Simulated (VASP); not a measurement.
**HfB: single point with PBE**

HfB:

```
CELL_PARAMETERS angstrom
0.00000 2.42489 2.42489
2.42489 0.00000 2.42489
2.42489 2.42489 0.00000
ATOMIC_POSITIONS crystal
Hf 0.00000 0.00000 0.00000
B 0.50000 0.50000 0.50000
```

```
Program             : VASP 6.6.1
Task                : single point
Functional          : PBE
Potentials or basis : VASP PAW PBE potentials, release 64 (Hf_pv, B)
Cutoff              : 500 eV
k mesh              : 9 × 9 × 9
Occupations         : fermi-dirac, width 0.1 eV
Spin                : no spin polarisation
```

```yaml
Pressure: -1.6 GPa
```

Levels at points of the mesh, in eV from the Fermi level:
| k point | band 4 | band 5 | band 6 | band 7 | band 8 | band 9 | band 10 | band 11 |
| --- | --- | --- | --- | --- | --- | --- | --- | --- |
| (0.00, 0.00, 0.00) | -9.10 | 2.02 | 2.02 | 2.02 | 3.53 | 3.53 | 3.53 | 3.66 |

Run time: 10 s on 1 thread of Intel(R) Xeon(R) Platinum 8488C (Sapphire Rapids) (shared host), peak memory 0.16 GiB.

Caveat: spin-orbit coupling is left out, which moves the levels of the heavy elements.
